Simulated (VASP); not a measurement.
# Ni in VASP: single point with r2SCAN

Aim: the single point of Ni with r2SCAN.

Program: VASP 6.6.1. These are calculated values, not measurements. Logs are shortened: lines on timing, memory, paths and dates and some standing lists are left out, and cuts for length are marked.

## 1. The cell of the first run

The cell holds a slab with vacuum, 3 atoms: a = 2.488 Å, b = 2.488 Å, c = 17.519 Å, α = 90.00°, β = 90.00°, γ = 90.00°.

## 2. Single point, r2SCAN, collinear spin, ferromagnetic start

POSCAR reads:

```
Ni
1.0
    2.4882329014      0.0000000000      0.0000000000
    0.0000000000      2.4882329014      0.0000000000
    0.0000000000      0.0000000000     17.5188927154
Ni
3
Direct
    0.5000000000      0.5000000000      0.3995686322
    0.0000000000      0.0000000000      0.4968770590
    0.5000000000      0.5000000000      0.5941836895
```

INCAR.step1 reads:

```
SYSTEM = Ni
ALGO = Normal
DIPOL = 0.5 0.5 0.497
EDIFF = 1E-5
ENCUT = 580
GGA = PE
GGA_COMPAT = .False.
IDIPOL = 3
ISMEAR = 0
ISPIN = 2
LASPH = .True.
LCHARG = .False.
LDIPOL = .True.
LMAXMIX = 4
LREAL = .False.
LWAVE = .True.
MAGMOM = 0.75 0.75 0.75
NBANDS = 26
NELM = 200
NELMDL = -8
PREC = Accurate
SIGMA = 0.1
```

INCAR.step2 reads:

```
SYSTEM = Ni
ALGO = Normal
DIPOL = 0.5 0.5 0.497
EDIFF = 1E-6
ENCUT = 580
GGA_COMPAT = .False.
IDIPOL = 3
ISIF = 2
ISMEAR = 0
ISPIN = 2
ISTART = 1
LASPH = .True.
LCHARG = .True.
LDIPOL = .True.
LELF = .True.
LMAXMIX = 4
LMIXTAU = .True.
LORBIT = 11
LREAL = .False.
LVACPOTAV = .True.
LVHAR = .True.
LWAVE = .False.
MAGMOM = 0.75 0.75 0.75
METAGGA = R2SCAN
NBANDS = 26
NELM = 200
PREC = Accurate
SIGMA = 0.1
```

KPOINTS reads:

```
Automatic mesh
0
Gamma
  11 11 1
  0.5 0.5 0
```

Potentials or basis: VASP PAW PBE potentials, release 64 (Ni).

Run with:

```bash
cat potpaw_PBE.64/Ni/POTCAR > POTCAR
cp INCAR.step1 INCAR
mpirun -np 1 vasp_std > vasp.out
cp INCAR.step2 INCAR
mpirun -np 1 vasp_std > vasp.out
```

OUTCAR:

```text
SYSTEM = Ni
   EDIFF = 1E-6
   ENCUT = 580
   ISIF = 2
   ISMEAR = 0
   ISPIN = 2
   ISTART = 1
   LASPH = .True.
   LORBIT = 11
   LREAL = .False.
   METAGGA = R2SCAN
   NELM = 200
   PREC = Accurate

 ion  position               nearest neighbor table
   1  0.500  0.500  0.400-   2 2.45   2 2.45   2 2.45   2 2.45
   2  0.000  0.000  0.497-   3 2.45   3 2.45   3 2.45   3 2.45   1 2.45   1 2.45   1 2.45   1 2.45

   3  0.500  0.500  0.594-   2 2.45   2 2.45   2 2.45   2 2.45

  LATTYP: Found a simple tetragonal cell.
 ALAT       =     2.4882329014
 C/A-ratio  =     7.0406965142

  Lattice vectors:

 A1 = (   2.4882329014,   0.0000000000,   0.0000000000)
 A2 = (   0.0000000000,   2.4882329014,   0.0000000000)
 A3 = (   0.0000000000,   0.0000000000,  17.5188927154)

Analysis of symmetry for initial positions (statically):
=====================================================================
 Subroutine PRICEL returns:
 Original cell was already a primitive cell.

 Routine SETGRP: Setting up the symmetry group for a
 simple tetragonal supercell.

 Subroutine GETGRP returns: Found 16 space group operations
 (whereof  8 operations were pure point group operations)
 out of a pool of 16 trial point group operations.

The static configuration has the point symmetry C_4v.
 The point group associated with its full space group is D_4h.

Analysis of symmetry for dynamics (positions and initial velocities):
=====================================================================
 Subroutine PRICEL returns:
 Original cell was already a primitive cell.

 Routine SETGRP: Setting up the symmetry group for a
 simple tetragonal supercell.

 Subroutine GETGRP returns: Found 16 space group operations
 (whereof  8 operations were pure point group operations)
 out of a pool of 16 trial point group operations.

The dynamic configuration has the point symmetry C_4v.
 The point group associated with its full space group is D_4h.

Analysis of structural, dynamic, and magnetic symmetry:
=====================================================================
 Subroutine PRICEL returns:
 Original cell was already a primitive cell.

 Routine SETGRP: Setting up the symmetry group for a
 simple tetragonal supercell.

 Subroutine GETGRP returns: Found 16 space group operations
 (whereof  8 operations were pure point group operations)
 out of a pool of 16 trial point group operations.

The overall configuration has the point symmetry C_4v.
 The point group associated with its full space group is D_4h.

 Subroutine INISYM returns: Found 16 space group operations
 (whereof  8 operations are pure point group operations),
 and found     1 'primitive' translations

----------------------------------------------------------------------------------------

                                     Primitive cell

  volume of cell :     108.4648

  direct lattice vectors                    reciprocal lattice vectors
     2.488232901  0.000000000  0.000000000     0.401891639  0.000000000  0.000000000
     0.000000000  2.488232901  0.000000000     0.000000000  0.401891639  0.000000000
     0.000000000  0.000000000 17.518892715     0.000000000  0.000000000  0.057081233

  length of vectors
     2.488232901  2.488232901 17.518892715     0.401891639  0.401891639  0.057081233

  position of ions in fractional coordinates (direct lattice)
     0.500000000  0.500000000  0.399568632
     0.000000000  0.000000000  0.496877059
     0.500000000  0.500000000  0.594183689

  ion indices of the primitive-cell ions
   primitive index   ion index
                 1           1
                 2           2
                 3           3

----------------------------------------------------------------------------------------

 KPOINTS: Automatic mesh

Automatic generation of k-mesh.
 Grid dimensions read from file:
 generate k-points for:   11   11    1

 Generating k-lattice:

  Cartesian coordinates                     Fractional coordinates (reciprocal lattice)
     0.036535604  0.000000000  0.000000000     0.090909091  0.000000000  0.000000000
     0.000000000  0.036535604  0.000000000     0.000000000  0.090909091  0.000000000
     0.000000000  0.000000000  0.057081233     0.000000000  0.000000000  1.000000000

  Length of vectors
     0.036535604  0.036535604  0.057081233

  Shift w.r.t. Gamma in fractional coordinates (k-lattice)
     0.500000000  0.500000000  0.000000000

 Subroutine IBZKPT returns following result:
 ===========================================

 Found     21 irreducible k-points:

 Following reciprocal coordinates:
            Coordinates               Weight
  0.045455  0.045455  0.000000      4.000000
  0.136364  0.045455  0.000000      8.000000
  0.227273  0.045455  0.000000      8.000000
  0.318182  0.045455  0.000000      8.000000
  0.409091  0.045455  0.000000      8.000000
  0.500000  0.045455  0.000000      4.000000
[... 13 lines left out ...]
  0.500000  0.409091  0.000000      4.000000
  0.500000  0.500000  0.000000      1.000000
   k-points           NKPTS =     21   k-points in BZ     NKDIM =     21   number of bands    NBANDS=     26
   number of dos      NEDOS =    301   number of ions     NIONS =      3
   total plane-waves  NPLWV =  56000
   dimension x,y,z NGX =    20 NGY =   20 NGZ =  140
   dimension x,y,z NGXF=    40 NGYF=   40 NGZF=  280
   ions per type =               3
   NGX,Y,Z   is equivalent  to a cutoff of  13.36, 13.36, 13.29 a.u.
   NGXF,Y,Z  is equivalent  to a cutoff of  26.73, 26.73, 26.57 a.u.
 SYSTEM =  Ni
   PREC   = accura    normal or accurate (medium, high low for compatibility)
   ISTART =      1    job   : 0-new  1-cont  2-samecut
   ICHARG =      0    charge: 1-file 2-atom 10-const
   ISPIN  =      2    spin polarized calculation?
   LNONCOLLINEAR =      F non collinear calculations
   LSORBIT =      F    spin-orbit coupling
   LASPH  =      T    aspherical Exc in radial PAW
   ENCUT  =  580.0 eV  42.63 Ry    6.53 a.u.   4.89  4.89 34.40*2*pi/ulx,y,z
   NELM   =    200;   NELMIN=  2; NELMDL=  0     # of ELM steps
   EDIFF  = 0.1E-05   stopping-criterion for ELM
   LREAL  =      F    real-space projection
   EDIFFG = 0.1E-04   stopping-criterion for IOM
   NSW    =      0    number of steps for IOM
   IBRION =     -1    ionic relax: 0-MD 1-quasi-New 2-CG
   NFREE  =      0    steps in history (QN), initial steepest desc. (CG)
   ISIF   =      2    stress and relaxation
   ISYM   =      2    0-nonsym 1-usesym 2-fastsym
   POTIM  = 0.5000    time-step for ionic-motion
   TEBEG  =    0.0;   TEEND  =   0.0 temperature during run
   PSTRESS=    0.0 pullay stress
   NELECT =      30.0000    total number of electrons
   NUPDOWN=      -1.0000    fix difference up-down
   EMIN   =  10.00;   EMAX   =-10.00  energy-range for DOS
   EFERMI =   0.00;   METHOD = LEGACY
   ISMEAR =     0;   SIGMA  =   0.10  broadening in eV -4-tet -1-fermi 0-gaus
   EFERMI_NEDOS =   21; number of points for ismear=-14 and -15
   IALGO  =     38    algorithm
   IMIX   =      4    mixing-type and parameters
     AMIX     =   0.40;   BMIX     =  1.00
     AMIX_MAG =   1.60;   BMIX_MAG =  1.00
  volume/ion in A,a.u.               =      36.15       243.99
  Fermi-wavevector in a.u.,A,eV,Ry     =   1.066643  2.015663 15.479714  1.137727
  Thomas-Fermi vector in A             =   2.202234
   LORBIT       =     11    0 simple, 1 ext, 2 COOP (PROOUT), +10 PAW based schemes
   METAGGA = R2SCAN    functional components
   LHFCALC =     F    Hartree Fock is set to
   AEXX    =    0.0000 exact exchange contribution
   IVDW    =     0    specifies the selected vdW correction
   LEPSILON=     F    determine dielectric tensor
   LRPA    =     F    only Hartree local field effects (RPA)
 spin polarized calculation
 Gauss-broadening in eV      SIGMA  =   0.10
  energy-cutoff  :      580.00
  volume of cell :      108.46
 maximum number of plane-waves:      3470
 NGX is ok and might be reduce to    20

 number of electron      29.9999977 magnetization       2.3506225

 dipolmoment           0.000000      0.000000      0.000120 electrons x Angstroem

 Free energy of the ion-electron system (eV)
  ---------------------------------------------------
  ext. energy  EPLUGINS =         0.00000000
  ---------------------------------------------------
  free energy    TOTEN  =       -33.85085221 eV

  energy without entropy =      -33.82760111  energy(sigma->0) =      -33.83922666

 E-fermi :  -0.5831     XC(G=0):  -5.3220

 val. band max:       -0.5975296258   @ k =   0.4091   0.1364   0.0000
 cond. band min:      -0.5742084337   @ k =   0.1364   0.0455   0.0000
 fundamental gap:      0.0233211921
 Fermi energy:        -0.5830660721

 spin component 1

 k-point     1 :       0.0455    0.0455    0.0000
  band No.  band energies     occupation
      1      -8.8457      1.00000
      2      -6.1979      1.00000
      3      -5.2619      1.00000
      4      -4.8995      1.00000
      5      -4.0044      1.00000
      6      -3.4195      1.00000
[... 18 lines left out ...]
     25      12.6812      0.00000
     26      13.4456      0.00000
[... 556 lines left out ...]
      3      -4.8893      1.00000
      4      -4.8893      1.00000
      5      -4.3472      1.00000
      6      -3.5552      1.00000
[... 18 lines left out ...]
     25      11.1574      0.00000
     26      11.5214      0.00000
 Fermi energy:        -0.5830660721

 spin component 2

 k-point     1 :       0.0455    0.0455    0.0000
  band No.  band energies     occupation
      1      -9.0691      1.00000
      2      -6.3325      1.00000
      3      -4.9575      1.00000
      4      -3.9778      1.00000
      5      -3.0054      1.00000
      6      -2.3094      1.00000
[... 18 lines left out ...]
     25      12.6886      0.00000
     26      13.4832      0.00000
[... 557 lines left out ...]
      4      -3.7607      1.00000
      5      -3.5848      1.00000
      6      -2.3724      1.00000
[... 18 lines left out ...]
     25      11.2980      0.00000
     26      11.7663      0.00000

------------------------ aborting loop because EDIFF is reached ----------------------------------------

  FORCE on cell =-STRESS in cart. coord.  units (eV):
  Direction    XX          YY          ZZ          XY          YZ          ZX
  --------------------------------------------------------------------------------------
  -------------------------------------------------------------------------------------
  Total       -2.8369022     -2.8369022     -0.8816140      0.0000000      0.0000000     -0.0000000
  in kB      -41.9050384    -41.9050384    -13.0226798      0.0000000      0.0000000     -0.0000000
  external PRESSURE =     -32.2775855 kB  Pullay stress =       0.0000000 kB

 VOLUME and BASIS-vectors are now :
 -----------------------------------------------------------------------------
  energy-cutoff  :      580.00
  volume of cell :      108.46
      direct lattice vectors                 reciprocal lattice vectors
     2.488232901  0.000000000  0.000000000     0.401891639  0.000000000  0.000000000
     0.000000000  2.488232901  0.000000000     0.000000000  0.401891639  0.000000000
     0.000000000  0.000000000 17.518892715     0.000000000  0.000000000  0.057081233

 POSITION                                       TOTAL-FORCE (eV/Angst)
 -----------------------------------------------------------------------------------
      1.24412      1.24412      7.00000         0.000000      0.000000      0.246444
      0.00000      0.00000      8.70474         0.000000      0.000000     -0.000000
      1.24412      1.24412     10.40944         0.000000     -0.000000     -0.246444
 -----------------------------------------------------------------------------------
    total drift:                               -0.000000     -0.000000      0.018690

  FREE ENERGIE OF THE ION-ELECTRON SYSTEM (eV)
  ---------------------------------------------------
  free  energy   TOTEN  =       -33.8508522078 eV

  energy  without entropy=      -33.8276011083  energy(sigma->0) =      -33.83922666

 vacuum level on the upper side and lower side of the slab         4.357         4.354

 total charge

# of ion       s       p       d       tot
------------------------------------------
    1        0.493   0.366   8.322   9.180
    2        0.517   0.541   8.324   9.382
    3        0.493   0.366   8.322   9.180
--------------------------------------------------
tot          1.503   1.272  24.967  27.743

 magnetization (x)

# of ion       s       p       d       tot
------------------------------------------
    1       -0.004  -0.031   0.873   0.839
    2       -0.013  -0.040   0.823   0.770
    3       -0.004  -0.031   0.873   0.839
--------------------------------------------------
tot         -0.021  -0.101   2.569   2.447
```

Wall time 18 min (1 thread of Oxide Virtual Turin-like, shared host); peak memory 0.3 GiB.

Results:

| Property | Result |
| --- | --- |
| Free energy | -33.8509 eV |
| Largest force | 0.246 eV/Å |
| Net moment | 2.35 μB per cell |
| Site moments | Ni +0.84, +0.77 (each value once) μB |
| Valence electrons inside the program's atomic spheres | Ni 9.18, 9.38 (each value once) |

Forces in eV/Å, atoms in the order of the input:
```
Ni   0.000  0.000  0.246
Ni   0.000  0.000  0.000
Ni   0.000  0.000 -0.246
```

Levels at points of the mesh, in eV from the Fermi level:
Spin up:
```
           k point  band 14  band 15  band 16  band 17  band 18  band 19
(0.50, 0.50, 0.00)    -0.56    -0.56     4.01     4.01     7.56     7.56
```
Spin down:
| k point | band 11 | band 12 | band 13 | band 14 | band 15 | band 16 | band 17 | band 18 |
| --- | --- | --- | --- | --- | --- | --- | --- | --- |
| (0.50, 0.50, 0.00) | 0.03 | 0.03 | 0.42 | 0.74 | 0.74 | 3.99 | 3.99 | 7.69 |

Caveat: the PAW data sets were made with another functional, which shifts forces and pressure a little.
